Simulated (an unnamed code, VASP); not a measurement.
## LiSe4 in VASP and in the unnamed code

```xyz
5
Lattice="4.4761 -4.4761 0.0000 4.4761 4.4761 0.0000 0.0000 0.0000 4.1146" Properties=species:S:1:pos:R:3 pbc="T T T"
Li    0.0000    0.0000    0.0000
Se    4.4761   -1.7457    0.0000
Se    4.4761    1.7457    0.0000
Se    7.2066    0.0000    2.0573
Se    1.7457    0.0000    2.0573
```

Change from the starting cell: ordered vacancies on the cation sites of rutile (Cmmm, No. 65).

Alike in both runs: task relaxation of cell and atoms; functional PBE; k mesh 4 × 4 × 4; occupations gaussian, width 0.1 eV; no spin polarisation.

|  | VASP | unnamed code |
| --- | --- | --- |
| version | VASP 6.6.1 | unnamed code |
| potentials or method | VASP PAW PBE potentials, release 64 (Li_sv, Se), cutoff 600 eV | scalar-relativistic, plane waves, PAW |
| valence electrons in the cell | 27 | 67 |

The unnamed code gave:

| Item | Value |
| --- | --- |
| gap on the k mesh at the Fermi level, each at its own relaxed structure (eV) | none |
| relaxed volume (Å³/atom) | 30.73 |
| relaxed length of the cell vector where the two differ most in proportion (Å) | 4.335 |

Task: What did VASP give for the same quantities?

Result: gap on the k mesh at the Fermi level, each at its own relaxed structure (eV): none; relaxed volume (Å³/atom): 27.75; relaxed length of the cell vector where the two differ most in proportion (Å): 5.259.

A gap of «none» marks a metal or a gap that the smearing closes. One of these differences is far larger than is usual between the two programs; its cause wasn't traced. VASP's potentials hold 27 valence electrons a cell and the unnamed code's 67, so a difference there can come from the potentials and not from the codes.

The k mesh is coarse, so the values compare programs but aren't converged. Noted on VASP's run: the cutoff is under 1.25 times that of the potentials, so the pressure is a little rough; the volume moved by over 15 %.

Run times:

|  | VASP | unnamed code |
| --- | --- | --- |
| wall time | not given | 70 s |
| run on | 1 core | 1 thread |
| processor | AMD EPYC 9R45 (Zen 5) | Intel Xeon 6975P-C (Granite Rapids) |
| launch command | `mpirun -np 1 vasp_std > vasp.out` | `dft run input.yaml --threads 1 --pin off --max-ram 2048MiB --backend cpu --events-out ev --progress --plain --runs-dir out` |

Each run was timed once on a shared host, so it is rough. The unnamed code's time covers its whole relaxation, of 14 steps. The unnamed code was a development build.
